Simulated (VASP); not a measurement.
# Si (Fmmm) in VASP: a series of runs, part 2 of 2

VASP 6.6.1.

## (3) Single point, LDA

This run uses another cell than the first one, of 14.77 Å³/atom.

The input, INCAR:

```
PREC     = Accurate       # precision mode
ENCUT    = 520            # plane-wave cutoff, eV
EDIFF    = 1E-7           # SCF threshold, eV
ISMEAR   = 0              # smearing method
SIGMA    = 0.15           # smearing width, eV
LREAL    = False          # projectors in reciprocal space
LASPH    = True           # aspherical terms in the spheres
NELM     = 100            # most SCF steps
ALGO     = Normal         # electronic algorithm
ISIF     = 2              # what is computed and relaxed
LWAVE    = False          # write WAVECAR
LCHARG   = False          # write CHGCAR
GGA      = CA             # functional
NBANDS   = 16             # bands
```

The input, KPOINTS:

```
regular mesh
0
Gamma
  14 14 14
```

The input, POSCAR:

```
Si
1.0
    0.0000000000      2.6473542551      4.5885893296
    2.4320087322      0.0000000000      4.5885893296
    2.4320087322      2.6473542551      0.0000000000
Si
4
Direct
    0.7297169282      0.2702830718      0.7297169282
    0.2702830718      0.7297169282      0.2702830718
    0.7744251954      0.7744251954      0.2255748046
    0.2255748046      0.2255748046      0.7744251954
```

Potentials or basis: VASP PAW LDA potentials, release 64 (Si).

Command:

```bash
$ cat potpaw_LDA.64/Si/POTCAR > POTCAR
$ mpirun -np 1 vasp_std > vasp.out
```

Wall time 7.7 min (1 thread of Intel Xeon 8481C, shared host); peak memory 0.38 GiB.

It converged, with:

```yaml
Free_energy: -22.9827 eV
Pressure: 0.1 GPa
Largest_force: 0.020 eV/Å
Band_gap_on_the_k_mesh: zero (bands 8 and 9 overlap by 3.86 eV)
```

Forces in eV/Å, atoms in the order of the input:
```
Si   0.000 -0.007  0.000
Si   0.000  0.007  0.000
Si   0.000  0.000 -0.020
Si   0.000  0.000  0.020
```

Stress tensor (GPa, compression positive):
```
 0.22  0.00  0.00
 0.00  0.14  0.00
 0.00  0.00 -0.16
```

Levels at points of the mesh, in eV from the Fermi level:
```tsv
k point	band 6	band 7	band 8	band 9	band 10	band 11
(0.00, 0.00, 0.00)	-2.23	-2.01	-1.93	-1.61	1.28	1.68
(0.50, 0.00, 0.00)	-1.39	-1.17	0.08	0.31	0.38	2.99
(0.50, 0.50, 0.00)	-2.56	0.30	0.99	1.85	2.55	2.97
(0.50, 0.00, 0.50)	-5.35	-2.85	-2.55	-1.97	-1.79	5.32
(0.00, 0.50, 0.50)	-6.60	-2.62	-2.07	-1.81	1.36	4.77
```

## (4) Single point, LDA

This run uses another cell than the first one, of 14.77 Å³/atom.

The input, INCAR:

```
  ALGO = Normal
  EDIFF = 1E-6
  ENCUT = 520
  GGA = CA
  ISIF = 2
  ISMEAR = 0
  LASPH = True
  LCHARG = False
  LREAL = False
  LWAVE = False
  NBANDS = 16
  NELM = 80
  PREC = Accurate
  SIGMA = 0.15
```

The input, KPOINTS:

```
k-points
0
Gamma
  16 16 16
```

POSCAR is that of step 3.

Potentials or basis: VASP PAW LDA potentials, release 64 (Si).

Command:

```bash
$ cat potpaw_LDA.64/Si/POTCAR > POTCAR
$ mpirun -np 1 vasp_std > vasp.out
```

OUTCAR:

```text
EDIFF = 1E-6
   ENCUT = 520
   GGA = CA
   ISIF = 2
   ISMEAR = 0
   LASPH = True
   LREAL = False
   NELM = 80
   PREC = Accurate

 ion  position               nearest neighbor table
   1  0.730  0.270  0.730-   2 2.43   2 2.44   2 2.44   3 2.52   4 2.52   3 2.80   4 2.80   2 2.86

   2  0.270  0.730  0.270-   1 2.43   1 2.44   1 2.44   3 2.52   4 2.52   4 2.80   3 2.80   1 2.86

   3  0.774  0.774  0.226-   4 2.47   4 2.47   1 2.52   2 2.52   4 2.69   4 2.69   2 2.80   1 2.80

   4  0.226  0.226  0.774-   3 2.47   3 2.47   1 2.52   2 2.52   3 2.69   3 2.69   2 2.80   1 2.80

  LATTYP: Found a face centered orthorhombic cell.
 ALAT       =     4.8640174644
 B/A-ratio  =     1.0885463609
 C/A-ratio  =     1.8867487065

  Lattice vectors:

 A1 = (   0.0000000000,   2.6473542551,   4.5885893296)
 A2 = (   2.4320087322,   0.0000000000,   4.5885893296)
 A3 = (   2.4320087322,   2.6473542551,   0.0000000000)

[... 175 lines left out ...]

  energy without entropy =      -22.96648745  energy(sigma->0) =      -22.97416392

 E-fermi :   9.5327     XC(G=0): -11.1153

 val. band max:        9.5308056902   @ k =   0.4375   0.2500   0.0625
 cond. band min:       9.5344335638   @ k =  -0.3125   0.2500   0.0625
 fundamental gap:      0.0036278736
 Fermi energy:         9.5326661967

 k-point     1 :       0.0000    0.0000    0.0000
  band No.  band energies     occupation
      1      -4.4597      2.00000
      2       1.8202      2.00000
      3       2.7183      2.00000
      4       6.7208      2.00000
      5       7.0240      2.00000
      6       7.3079      2.00000
[... 433 lines left out ...]
      3       2.8736      2.00000
      4       5.2049      2.00000
      5       5.4861      2.00000
      6       7.1299      2.00000
[... 8 lines left out ...]
     15      17.3356      0.00000
     16      18.1648      0.00000

 [... further k-points ...]

------------------------ aborting loop because EDIFF is reached ----------------------------------------

  FORCE on cell =-STRESS in cart. coord.  units (eV):
  Direction    XX          YY          ZZ          XY          YZ          ZX
  --------------------------------------------------------------------------------------
  -------------------------------------------------------------------------------------
  Total        0.0356889      0.1478918     -0.0962280     -0.0000000      0.0000000      0.0000000
  in kB        0.9677369      4.0102215     -2.6093086     -0.0000000      0.0000000      0.0000000
  external PRESSURE =       0.7895499 kB  Pullay stress =       0.0000000 kB

 VOLUME and BASIS-vectors are now :
 -----------------------------------------------------------------------------
  energy-cutoff  :      520.00
  volume of cell :       59.09
      direct lattice vectors                 reciprocal lattice vectors
     0.000000000  2.647354255  4.588589330    -0.205591367  0.188867810  0.108965951
     2.432008732  0.000000000  4.588589330     0.205591367 -0.188867810  0.108965951
     2.432008732  2.647354255  0.000000000     0.205591367  0.188867810 -0.108965951

 POSITION                                       TOTAL-FORCE (eV/Angst)
 -----------------------------------------------------------------------------------
      2.43201      3.86364      4.58859         0.000000     -0.004214      0.000000
      2.43201      1.43107      4.58859         0.000000      0.004214      0.000000
      2.43201      2.64735      7.10704         0.000000      0.000000     -0.014222
      2.43201      2.64735      2.07014         0.000000      0.000000      0.014222
 -----------------------------------------------------------------------------------
    total drift:                                0.000000     -0.000000      0.000000

  FREE ENERGIE OF THE ION-ELECTRON SYSTEM (eV)
  ---------------------------------------------------
  free  energy   TOTEN  =       -22.9818403863 eV

  energy  without entropy=      -22.9664874477  energy(sigma->0) =      -22.97416392
```

stdout:

```text
POSCAR found type information on POSCAR Si
 POSCAR found :  1 types and       4 ions
 scaLAPACK will be used
 LDA part: xc-table for (Slater(with rela. corr.)+CA(PZ))
 , standard interpolation
 POSCAR, INCAR and KPOINTS ok, starting setup
 FFT: planning ... GRIDC
 FFT: planning ... GRID_SOFT
 FFT: planning ... GRID
 WAVECAR not read
 entering main loop
```

It took 10 min on 1 thread of Intel Xeon 8481C, shared host; peak memory 0.49 GiB.

Results:

```yaml
Free_energy: -22.9818 eV
Pressure: 0.1 GPa
Largest_force: 0.014 eV/Å
Band_gap_on_the_k_mesh: zero (bands 8 and 9 overlap by 3.74 eV)
```

Forces on the atoms (eV/Å):
```
Si   0.000 -0.004  0.000
Si   0.000  0.004  0.000
Si   0.000  0.000 -0.014
Si   0.000  0.000  0.014
```

Stress tensor (GPa, compression positive):
```
 0.10  0.00  0.00
 0.00  0.40  0.00
 0.00  0.00 -0.26
```

## (5) Summary

| cell | k mesh | cutoff (eV) | smearing | gap on the mesh (eV) | pressure (GPa) | largest force (eV/Å) |
| --- | --- | --- | --- | --- | --- | --- |
| a = 5.351, b = 5.237, c = 3.598 Å, angles 71.9, 68.4, 39.7°, 4 atoms, atomic positions A | 6 × 6 × 6 | 500 | gaussian 0.1 eV | none | -0.7 | 0.07 |
| a = 5.298, b = 5.193, c = 3.595 Å, angles 71.5, 68.4, 40.1°, 4 atoms, atomic positions B | 14 × 14 × 14 | 520 | gaussian 0.15 eV | none | 0.1 | 0.02 |
| a = 5.298, b = 5.193, c = 3.595 Å, angles 71.5, 68.4, 40.1°, 4 atoms, atomic positions B | 16 × 16 × 16 | 520 | gaussian 0.15 eV | none | 0.1 | 0.01 |

Alike in all rows: task single point; level LDA; potentials or basis VASP PAW LDA potentials, release 64 (Si); no spin polarisation.

Total energies depend on the potentials used, so only differences within one code and one set of settings carry meaning.

The gap in the log of VASP goes by the Fermi energy; the results here count the filled bands.